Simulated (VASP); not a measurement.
# Nb3C5 (Pm-3m) in VASP: notebook, part 2 of 2

VASP 6.6.1. Earlier steps stand in the parts before.

## 3. Relaxation of cell and atoms, PBE

This run uses another cell than the first one, of 14.55 Å³/atom.

INCAR

```
SYSTEM = Nb3C5
ALGO = Normal
EDIFF = 1E-7
EDIFFG = -0.08
ENCUT = 600
GGA = PE
GGA_COMPAT = .FALSE.
IBRION = 2
ISIF = 3
ISMEAR = 0
LASPH = .TRUE.
LCHARG = .FALSE.
LREAL = .FALSE.
LWAVE = .FALSE.
NELM = 120
NELMIN = 4
NSW = 36
PREC = Accurate
SIGMA = 0.2
```

KPOINTS

```
k-points
0
G
  3 3 3
  0 0 0
```

POSCAR

```
Nb3C5
1.0
    4.8830782600      0.0000000000      0.0000000000
    0.0000000000      4.8830782600      0.0000000000
    0.0000000000      0.0000000000      4.8830782600
Nb C
3 5
Direct
    0.0000000000      0.5000000000      0.5000000000
    0.5000000000      0.0000000000      0.5000000000
    0.5000000000      0.5000000000      0.0000000000
    0.5000000000      0.0000000000      0.0000000000
    0.0000000000      0.5000000000      0.0000000000
    0.0000000000      0.0000000000      0.5000000000
    0.0000000000      0.0000000000      0.0000000000
    0.5000000000      0.5000000000      0.5000000000
```

Potentials or basis: VASP PAW PBE potentials, release 64 (Nb_sv, C).

Launch:

```
$ cat potpaw_PBE.64/Nb_sv/POTCAR potpaw_PBE.64/C/POTCAR > POTCAR
$ mpirun -np 1 vasp_std > vasp.out
```

OUTCAR:

```text
SYSTEM = Nb3C5
   EDIFF = 1E-7
   EDIFFG = -0.08
   ENCUT = 600
   GGA = PE
   IBRION = 2
   ISIF = 3
   ISMEAR = 0
   LASPH = .TRUE.
   LREAL = .FALSE.
   NELM = 120
   NELMIN = 4
   NSW = 36
   PREC = Accurate

 ion  position               nearest neighbor table
   1  0.000  0.500  0.500-   5 2.44   6 2.44   8 2.44   5 2.44   6 2.44   8 2.44
   2  0.500  0.000  0.500-   4 2.44   6 2.44   8 2.44   4 2.44   8 2.44   6 2.44
   3  0.500  0.500  0.000-   4 2.44   5 2.44   8 2.44   8 2.44   4 2.44   5 2.44
   4  0.500  0.000  0.000-   2 2.44   3 2.44   2 2.44   3 2.44
   5  0.000  0.500  0.000-   1 2.44   3 2.44   1 2.44   3 2.44
   6  0.000  0.000  0.500-   1 2.44   2 2.44   1 2.44   2 2.44
   7  0.000  0.000  0.000-
   8  0.500  0.500  0.500-   1 2.44   2 2.44   3 2.44   3 2.44   2 2.44   1 2.44

  LATTYP: Found a simple cubic cell.
 ALAT       =     4.8830782600

  Lattice vectors:

 A1 = (   4.8830782600,   0.0000000000,   0.0000000000)
 A2 = (   0.0000000000,   4.8830782600,   0.0000000000)
 A3 = (   0.0000000000,   0.0000000000,   4.8830782600)

Analysis of symmetry for initial positions (statically):
=====================================================================
 Subroutine PRICEL returns:
 Original cell was already a primitive cell.

 Routine SETGRP: Setting up the symmetry group for a
 simple cubic supercell.

 Subroutine GETGRP returns: Found 48 space group operations
 (whereof 48 operations were pure point group operations)
 out of a pool of 48 trial point group operations.

[... 139 lines left out ...]
  energy-cutoff  :      600.00
  volume of cell :      116.43
 maximum number of plane-waves:      3896
 NGX is ok and might be reduce to    40

--------------------------------------- Ionic step        1  -------------------------------------------

 number of electron      58.9999999 magnetization

 Free energy of the ion-electron system (eV)
  ---------------------------------------------------
  ext. energy  EPLUGINS =         0.00000000
  ---------------------------------------------------
  free energy    TOTEN  =       -66.39026167 eV

  energy without entropy =      -66.32544881  energy(sigma->0) =      -66.35785524

 E-fermi :   6.9318     XC(G=0): -11.1868

 val. band max:        6.8324188517   @ k =   0.3333   0.0000   0.0000
 cond. band min:       7.0448826457   @ k =   0.3333   0.3333   0.0000
 fundamental gap:      0.2124637940
 Fermi energy:         6.9317964869

 k-point     1 :       0.0000    0.0000    0.0000
  band No.  band energies     occupation
      1     -49.4564      2.00000
      2     -49.4271      2.00000
      3     -49.4271      2.00000
      4     -25.4955      2.00000
      5     -25.4955      2.00000
      6     -25.4955      2.00000
[... 308 lines left out ...]
--------------------------------------- Ionic step        5  -------------------------------------------

 number of electron      59.0000003 magnetization

 Free energy of the ion-electron system (eV)
  ---------------------------------------------------
  ext. energy  EPLUGINS =         0.00000000
  ---------------------------------------------------
  free energy    TOTEN  =       -71.52024825 eV

  energy without entropy =      -71.48767453  energy(sigma->0) =      -71.50396139

 E-fermi :  10.6332     XC(G=0): -12.6431

 val. band max:       10.3376921498   @ k =   0.3333   0.0000   0.0000
 cond. band min:      10.7739191909   @ k =   0.0000   0.0000   0.0000
 fundamental gap:      0.4362270410
 Fermi energy:        10.6331956506

 k-point     1 :       0.0000    0.0000    0.0000
  band No.  band energies     occupation
      1     -45.2442      2.00000
      2     -45.1241      2.00000
      3     -45.1241      2.00000
      4     -21.6131      2.00000
      5     -21.6131      2.00000
      6     -21.6131      2.00000
[... 176 lines left out ...]
  FREE ENERGIE OF THE ION-ELECTRON SYSTEM (eV)
  ---------------------------------------------------
  free  energy   TOTEN  =       -71.5202482466 eV

  energy  without entropy=      -71.4876745260  energy(sigma->0) =      -71.50396139

 reached required accuracy - stopping structural energy minimisation
```

CONTCAR:

```text
Nb3C5
   1.00000000000000
     4.4236606302716943   -0.0000000000000000   -0.0000000000000000
     0.0000000000000000    4.4236606302716943   -0.0000000000000000
     0.0000000000000000    0.0000000000000000    4.4236606302716943
  Nb              C
     3     5
Direct
     0.0000000000000000    0.5000000000000000    0.5000000000000000
     0.5000000000000000    0.0000000000000000    0.5000000000000000
     0.5000000000000000    0.5000000000000000    0.0000000000000000
     0.5000000000000000    0.0000000000000000    0.0000000000000000
     0.0000000000000000    0.5000000000000000    0.0000000000000000
     0.0000000000000000    0.0000000000000000    0.5000000000000000
     0.0000000000000000    0.0000000000000000    0.0000000000000000
     0.5000000000000000    0.5000000000000000    0.5000000000000000

  0.00000000E+00  0.00000000E+00  0.00000000E+00
  0.00000000E+00  0.00000000E+00  0.00000000E+00
  0.00000000E+00  0.00000000E+00  0.00000000E+00
  0.00000000E+00  0.00000000E+00  0.00000000E+00
  0.00000000E+00  0.00000000E+00  0.00000000E+00
  0.00000000E+00  0.00000000E+00  0.00000000E+00
  0.00000000E+00  0.00000000E+00  0.00000000E+00
  0.00000000E+00  0.00000000E+00  0.00000000E+00
```

Wall time 3.9 min (1 thread of Intel Xeon (Emerald Rapids), shared host); peak memory 0.26 GiB.

What came out:

| Property | Result |
| --- | --- |
| Free energy | -71.5202 eV |
| Relaxed volume | 10.82 Å³/atom |
| Relaxed cell | a = 4.424 Å, b = 4.424 Å, c = 4.424 Å, α = 90.00°, β = 90.00°, γ = 90.00° |
| Space group after relaxing (to 0.1 Å) | Pm-3m (No. 221) |
| Pressure after relaxing | 0.0 GPa |
| Band gap on the k mesh | zero (an odd number of electrons rules out a gap without spin polarisation) |

Final structure:
```yaml
crystal:
  lattice:
    - [4.42366, 0.00000, 0.00000]
    - [0.00000, 4.42366, 0.00000]
    - [0.00000, 0.00000, 4.42366]
  atoms:
    - { symbol: Nb, position: [0.00000, 0.50000, 0.50000] }
    - { symbol: Nb, position: [0.50000, 0.00000, 0.50000] }
    - { symbol: Nb, position: [0.50000, 0.50000, 0.00000] }
    - { symbol: C, position: [0.50000, 0.00000, 0.00000] }
    - { symbol: C, position: [0.00000, 0.50000, 0.00000] }
    - { symbol: C, position: [0.00000, 0.00000, 0.50000] }
    - { symbol: C, position: [0.00000, 0.00000, 0.00000] }
    - { symbol: C, position: [0.50000, 0.50000, 0.50000] }
```

Levels at points of the mesh, in eV from the Fermi level:
| k point | band 26 | band 27 | band 28 | band 29 | band 30 | band 31 | band 32 | band 33 |
| --- | --- | --- | --- | --- | --- | --- | --- | --- |
| (0.00, 0.00, 0.00) | -2.28 | -0.60 | -0.60 | -0.60 | 0.14 | 0.14 | 0.14 | 0.26 |

Caveat: the k points lie up to 0.47 Å⁻¹ apart in the final cell, too coarse for converged energies and pressures of a metal; the volume moved by over 15 % at a fixed basis, so the end points are rough; the highest band is partly filled, so the run has too few bands; an odd number of electrons without spin polarisation forces a metal; a magnetic or distorted state may lie lower.

The gap in the log of VASP goes by the Fermi energy; the results here count the filled bands.